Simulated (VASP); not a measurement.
# CaF3 in VASP: a series of runs

CaF3 is run at these levels: LDA; tasks: single point.

All numbers are computed with VASP 6.6.1; they aren't measurements. Logs are shortened: lines on timing, memory, paths and dates and some standing lists are left out, and cuts for length are marked.

### Step 1. The cell of the first run

Symmetry: I4/mmm, No. 139, tetragonal system. Conventional cell: a = 3.799 Å, b = 3.799 Å, c = 6.445 Å, α = 90.00°, β = 90.00°, γ = 90.00°. Ca (site symmetry 4/mmm) has 14 F at 2.49 to 3.22 Å within 3.3 Å. F (site symmetry -4m2) has 4 Ca at 2.49 Å and 10 F at 2.49 to 3.22 Å within 3.3 Å. Within 3.3 Å of F (site symmetry 4/mmm) lie 8 F at 2.49 Å and 6 Ca at 2.69 to 3.22 Å.

### Step 2. Single point, LDA

File INCAR:

```
  PREC = Accurate
  ENCUT = 520
  EDIFF = 1E-7
  ISMEAR = -1
  SIGMA = 0.1
  LREAL = F
  LASPH = T
  NELM = 100
  ALGO = Normal
  ISIF = 2
  LWAVE = F
  LCHARG = F
  NBANDS = 24
```

File KPOINTS:

```
Automatic mesh
0
Gamma
  9 9 9
```

File POSCAR:

```
CaF3
1.0
   -1.8994070000      1.8994070000      3.2226830000
    1.8994070000     -1.8994070000      3.2226830000
    1.8994070000      1.8994070000     -3.2226830000
Ca F
1 3
Direct
    0.0000000000      0.0000000000      0.0000000000
    0.7500000000      0.2500000000      0.5000000000
    0.2500000000      0.7500000000      0.5000000000
    0.5000000000      0.5000000000      0.0000000000
```

Potentials or basis: VASP PAW LDA potentials, release 64 (Ca_sv, F).

Run with:

```sh
$ cat potpaw_LDA.64/Ca_sv/POTCAR potpaw_LDA.64/F/POTCAR > POTCAR
$ mpirun -np 1 vasp_std > vasp.out
```

OUTCAR:

```text
PREC = Accurate
   ENCUT = 520
   EDIFF = 1E-7
   ISMEAR = -1
   LREAL = F
   LASPH = T
   NELM = 100
   ISIF = 2

 ion  position               nearest neighbor table
   1  0.000  0.000  0.000-   2 2.49   3 2.49   2 2.49   3 2.49   2 2.49   3 2.49   2 2.49   3 2.49

   2  0.750  0.250  0.500-   1 2.49   1 2.49   1 2.49   1 2.49
   3  0.250  0.750  0.500-   1 2.49   1 2.49   1 2.49   1 2.49
   4  0.500  0.500  0.000-

  LATTYP: Found a body centered tetragonal cell.
 ALAT       =     3.7988140000
 C/A-ratio  =     1.6966784897

  Lattice vectors:

 A1 = (  -1.8994070000,   1.8994070000,   3.2226830000)
 A2 = (   1.8994070000,  -1.8994070000,   3.2226830000)
 A3 = (   1.8994070000,   1.8994070000,  -3.2226830000)

Analysis of symmetry for initial positions (statically):
=====================================================================
 Subroutine PRICEL returns:
 Original cell was already a primitive cell.

 Routine SETGRP: Setting up the symmetry group for a
 body centered tetragonal supercell.

 Subroutine GETGRP returns: Found 16 space group operations
 (whereof 16 operations were pure point group operations)
 out of a pool of 16 trial point group operations.

The static configuration has the point symmetry D_4h.

Analysis of symmetry for dynamics (positions and initial velocities):
=====================================================================
 Subroutine PRICEL returns:
 Original cell was already a primitive cell.

 Routine SETGRP: Setting up the symmetry group for a
 body centered tetragonal supercell.

 Subroutine GETGRP returns: Found 16 space group operations
 (whereof 16 operations were pure point group operations)
 out of a pool of 16 trial point group operations.

The dynamic configuration has the point symmetry D_4h.

 Subroutine INISYM returns: Found 16 space group operations
 (whereof 16 operations are pure point group operations),
 and found     1 'primitive' translations

----------------------------------------------------------------------------------------

                                     Primitive cell

  volume of cell :      46.5065

  direct lattice vectors                    reciprocal lattice vectors
    -1.899407000  1.899407000  3.222683000     0.000000000  0.263240053  0.155150227
[... 86 lines left out ...]
   LSORBIT =      F    spin-orbit coupling
   LASPH  =      T    aspherical Exc in radial PAW
   ENCUT  =  520.0 eV  38.22 Ry    6.18 a.u.   7.80  7.80  7.80*2*pi/ulx,y,z
   NELM   =    100;   NELMIN=  2; NELMDL= -5     # of ELM steps
   EDIFF  = 0.1E-06   stopping-criterion for ELM
   LREAL  =      F    real-space projection
   EDIFFG = 0.1E-05   stopping-criterion for IOM
   NSW    =      0    number of steps for IOM
   IBRION =     -1    ionic relax: 0-MD 1-quasi-New 2-CG
   NFREE  =      0    steps in history (QN), initial steepest desc. (CG)
   ISIF   =      2    stress and relaxation
   ISYM   =      2    0-nonsym 1-usesym 2-fastsym
   POTIM  = 0.5000    time-step for ionic-motion
   TEBEG  =    0.0;   TEEND  =   0.0 temperature during run
   PSTRESS=    0.0 pullay stress
   NELECT =      31.0000    total number of electrons
   NUPDOWN=      -1.0000    fix difference up-down
   EMIN   =  10.00;   EMAX   =-10.00  energy-range for DOS
   EFERMI =   0.00;   METHOD = LEGACY
   ISMEAR =    -1;   SIGMA  =   0.10  broadening in eV -4-tet -1-fermi 0-gaus
   EFERMI_NEDOS =   21; number of points for ismear=-14 and -15
   IALGO  =     38    algorithm
   IMIX   =      4    mixing-type and parameters
     AMIX     =   0.40;   BMIX     =  1.00
     AMIX_MAG =   1.60;   BMIX_MAG =  1.00
  volume/ion in A,a.u.               =      11.63        78.46
  Fermi-wavevector in a.u.,A,eV,Ry     =   1.430071  2.702442 27.825305  2.045102
  Thomas-Fermi vector in A             =   2.549956
   LORBIT       =      0    0 simple, 1 ext, 2 COOP (PROOUT), +10 PAW based schemes
   GGA     = CA    functional components
   LHFCALC =     F    Hartree Fock is set to
   AEXX    =    0.0000 exact exchange contribution
   IVDW    =     0    specifies the selected vdW correction
   LEPSILON=     F    determine dielectric tensor
   LRPA    =     F    only Hartree local field effects (RPA)
 non-spin polarized calculation
  energy-cutoff  :      520.00
  volume of cell :       46.51
 maximum number of plane-waves:      1263
   NGX = 15   NGY = 15   NGZ = 15

 number of electron      31.0000011 magnetization

 Free energy of the ion-electron system (eV)
  ---------------------------------------------------
  ext. energy  EPLUGINS =         0.00000000
  ---------------------------------------------------
  free energy    TOTEN  =       -20.17602750 eV

  energy without entropy =      -19.95984635  energy(sigma->0) =      -20.06793692

 E-fermi :  -0.9166     XC(G=0): -11.1703

 val. band max:       -0.9256473271   @ k =  -0.4444   0.2222   0.1111
 cond. band min:      -0.9120364221   @ k =  -0.4444   0.3333   0.0000
 fundamental gap:      0.0136109049
 Fermi energy:        -0.9166351375

 k-point     1 :       0.0000    0.0000    0.0000
  band No.  band energies     occupation
      1     -37.0601      2.00000
      2     -21.3153      2.00000
      3     -20.0137      2.00000
      4     -19.7338      2.00000
      5     -18.2995      2.00000
      6     -18.2940      2.00000
[... 637 lines left out ...]
     23      13.2201      0.00000
     24      15.5810      0.00000

 [... further k-points ...]

------------------------ aborting loop because EDIFF is reached ----------------------------------------

  FORCE on cell =-STRESS in cart. coord.  units (eV):
  Direction    XX          YY          ZZ          XY          YZ          ZX
  --------------------------------------------------------------------------------------
  -------------------------------------------------------------------------------------
  Total       -2.4159291     -2.4159291     -2.8116605      0.0000000      0.0000000     -0.0000000
  in kB      -83.2302344    -83.2302344    -96.8634237      0.0000000      0.0000000     -0.0000000
  external PRESSURE =     -87.7746308 kB  Pullay stress =       0.0000000 kB

 VOLUME and BASIS-vectors are now :
 -----------------------------------------------------------------------------
  energy-cutoff  :      520.00
  volume of cell :       46.51
      direct lattice vectors                 reciprocal lattice vectors
    -1.899407000  1.899407000  3.222683000     0.000000000  0.263240053  0.155150227
     1.899407000 -1.899407000  3.222683000     0.263240053  0.000000000  0.155150227
     1.899407000  1.899407000 -3.222683000     0.263240053  0.263240053  0.000000000

 POSITION                                       TOTAL-FORCE (eV/Angst)
 -----------------------------------------------------------------------------------
      0.00000      0.00000      0.00000        -0.000000     -0.000000      0.000000
      0.00000      1.89941      1.61134        -0.000000      0.000000     -0.000000
      1.89941      0.00000      1.61134         0.000000     -0.000000      0.000000
      0.00000      0.00000      3.22268        -0.000000     -0.000000      0.000000
 -----------------------------------------------------------------------------------
    total drift:                               -0.000000     -0.000000      0.000000

  FREE ENERGIE OF THE ION-ELECTRON SYSTEM (eV)
  ---------------------------------------------------
  free  energy   TOTEN  =       -20.1760274981 eV

  energy  without entropy=      -19.9598463474  energy(sigma->0) =      -20.06793692
```

stdout:

```text
POSCAR found type information on POSCAR CaF
 POSCAR found :  2 types and       4 ions
 scaLAPACK will be used
 LDA part: xc-table for (Slater(with rela. corr.)+CA(PZ))
 , standard interpolation
 POSCAR, INCAR and KPOINTS ok, starting setup
 FFT: planning ... GRIDC
 FFT: planning ... GRID_SOFT
 FFT: planning ... GRID
 WAVECAR not read
 entering main loop
```

Wall time 54 s (1 thread of Intel Xeon 6975P-C (Granite Rapids), shared host); peak memory 0.2 GiB.

What came out:

- Free energy: -20.1760 eV
- Pressure: -8.8 GPa
- Band gap on the k mesh: zero (an odd number of electrons rules out a gap without spin polarisation)

Caveat: the cell stands under tension; an odd number of electrons without spin polarisation forces a metal; a magnetic or distorted state may lie lower.

### Step 3. Single point, LDA

File INCAR:

```
PREC = Accurate ; ENCUT = 520
EDIFF = 1E-6 ; ISMEAR = -1
SIGMA = 0.1 ; LREAL = F
LASPH = T ; NELM = 60
ALGO = Normal ; ISIF = 2
LWAVE = F ; LCHARG = F
GGA = CA ; NBANDS = 24
```

File KPOINTS:

```
regular mesh
0
Gamma
  9 9 9
```

POSCAR: that of step 2 with these lines changed.

```diff
@@ -10,3 +10,3 @@
     0.7500000000      0.2500000000      0.5000000000
-    0.2500000000      0.7500000000      0.5000000000
+    0.2368379973      0.7500000000      0.4868379973
     0.5000000000      0.5000000000      0.0000000000
```

Potentials or basis: VASP PAW LDA potentials, release 64 (Ca_sv, F).

Run with:

```sh
$ cat potpaw_LDA.64/Ca_sv/POTCAR potpaw_LDA.64/F/POTCAR > POTCAR
$ mpirun -np 1 vasp_std > vasp.out
```

OUTCAR:

```text
PREC = Accurate
   ENCUT = 520
   EDIFF = 1E-6
   ISMEAR = -1
   LREAL = F
   LASPH = T
   NELM = 60
   ISIF = 2
   GGA = CA

 ion  position               nearest neighbor table
   1  0.000  0.000  0.000-   3 2.45   2 2.49   2 2.49   2 2.49   2 2.49   3 2.49   3 2.49   3 2.53

   2  0.750  0.250  0.500-   1 2.49   1 2.49   1 2.49   1 2.49
   3  0.237  0.750  0.487-   1 2.45   1 2.49   1 2.49   1 2.53
   4  0.500  0.500  0.000-

  LATTYP: Found a body centered tetragonal cell.
 ALAT       =     3.7988140000
[... 845 lines left out ...]
  Direction    XX          YY          ZZ          XY          YZ          ZX
  --------------------------------------------------------------------------------------
  -------------------------------------------------------------------------------------
  Total       -2.4066592     -2.4017498     -2.8054606      0.0000000     -0.0050785      0.0000000
  in kB      -82.9108817    -82.7417500    -96.6498317      0.0000000     -0.1749573      0.0000000
  external PRESSURE =     -87.4341545 kB  Pullay stress =       0.0000000 kB

 VOLUME and BASIS-vectors are now :
 -----------------------------------------------------------------------------
  energy-cutoff  :      520.00
  volume of cell :       46.51
      direct lattice vectors                 reciprocal lattice vectors
    -1.899407000  1.899407000  3.222683000     0.000000000  0.263240053  0.155150227
     1.899407000 -1.899407000  3.222683000     0.263240053  0.000000000  0.155150227
     1.899407000  1.899407000 -3.222683000     0.263240053  0.263240053  0.000000000

 POSITION                                       TOTAL-FORCE (eV/Angst)
 -----------------------------------------------------------------------------------
      0.00000      0.00000      0.00000        -0.000000     -0.014171      0.005598
      0.00000      1.89941      1.61134        -0.000000     -0.021852      0.001104
      1.89941     -0.05000      1.61134         0.000000      0.038547     -0.006306
      0.00000      0.00000      3.22268        -0.000000     -0.002524     -0.000396
 -----------------------------------------------------------------------------------
    total drift:                               -0.000001     -0.000035     -0.000005

  FREE ENERGIE OF THE ION-ELECTRON SYSTEM (eV)
  ---------------------------------------------------
  free  energy   TOTEN  =       -20.1750872131 eV

  energy  without entropy=      -19.9602765609  energy(sigma->0) =      -20.06768189
```

OSZICAR:

```text
N       E                     dE             d eps       ncg     rms          rms(c)
DAV:   1     0.260177069479E+03    0.26018E+03   -0.17004E+04  9840   0.131E+03
DAV:   2    -0.743654944189E+01   -0.26761E+03   -0.25742E+03 12728   0.356E+02
DAV:   3    -0.206129318385E+02   -0.13176E+02   -0.13037E+02 12032   0.816E+01
DAV:   4    -0.209153890493E+02   -0.30246E+00   -0.30221E+00 13664   0.106E+01
DAV:   5    -0.209167756064E+02   -0.13866E-02   -0.13865E-02 11776   0.740E-01    0.737E+00
DAV:   6    -0.207130852711E+02    0.20369E+00   -0.97181E+00 11176   0.159E+01    0.715E+00
DAV:   7    -0.202490370229E+02    0.46405E+00   -0.45509E+00 11056   0.111E+01    0.301E+00
DAV:   8    -0.201831128764E+02    0.65924E-01   -0.32493E-01 11024   0.356E+00    0.125E+00
DAV:   9    -0.201771253839E+02    0.59875E-02   -0.52804E-02 11720   0.168E+00    0.451E-01
DAV:  10    -0.201762752129E+02    0.85017E-03   -0.32659E-02 13344   0.958E-01    0.351E-01
DAV:  11    -0.201750776520E+02    0.11976E-02   -0.87069E-03 12112   0.486E-01    0.875E-02
DAV:  12    -0.201751634530E+02   -0.85801E-04   -0.99134E-04 12088   0.182E-01    0.990E-02
DAV:  13    -0.201750877889E+02    0.75664E-04   -0.51368E-04 12064   0.115E-01    0.186E-02
DAV:  14    -0.201750937438E+02   -0.59549E-05   -0.90792E-05 12056   0.522E-02    0.276E-02
DAV:  15    -0.201750873814E+02    0.63624E-05   -0.50333E-05 10784   0.358E-02    0.612E-03
DAV:  16    -0.201750872131E+02    0.16824E-06   -0.17985E-06  5456   0.869E-03
   1 F= -.20175087E+02 E0= -.20067682E+02  d E =-.214811E+00
```

stdout:

```text
POSCAR found type information on POSCAR CaF
 POSCAR found :  2 types and       4 ions
 scaLAPACK will be used
 LDA part: xc-table for (Slater(with rela. corr.)+CA(PZ))
 , standard interpolation
 POSCAR, INCAR and KPOINTS ok, starting setup
 FFT: planning ... GRIDC
 FFT: planning ... GRID_SOFT
 FFT: planning ... GRID
 WAVECAR not read
 entering main loop
```

It took 2 min on 1 thread of Intel Xeon 6975P-C (Granite Rapids), shared host; peak memory 0.3 GiB.

What came out:

```yaml
Free_energy: -20.1751 eV
Pressure: -8.7 GPa
Largest_force: 0.039 eV/Å
Band_gap_on_the_k_mesh: zero (an odd number of electrons rules out a gap without spin polarisation)
```

Forces on the atoms (eV/Å):
```
Ca   0.000 -0.014  0.006
F    0.000 -0.022  0.001
F    0.000  0.039 -0.006
F    0.000 -0.003  0.000
```

Stress tensor (GPa, compression positive):
```
-8.29  0.00  0.00
 0.00 -8.27 -0.02
 0.00 -0.02 -9.66
```

Levels at points of the mesh, in eV from the Fermi level:
```
           k point  band 12  band 13  band 14  band 15  band 16  band 17  band 18  band 19  band 20  band 21
(0.00, 0.00, 0.00)    -1.66    -1.65    -0.12    -0.04    -0.02     7.84     8.51     8.72     9.32    10.09
```

Caveat: the cell stands under tension; an odd number of electrons without spin polarisation forces a metal; a magnetic or distorted state may lie lower.

[end of part 1 of 2]
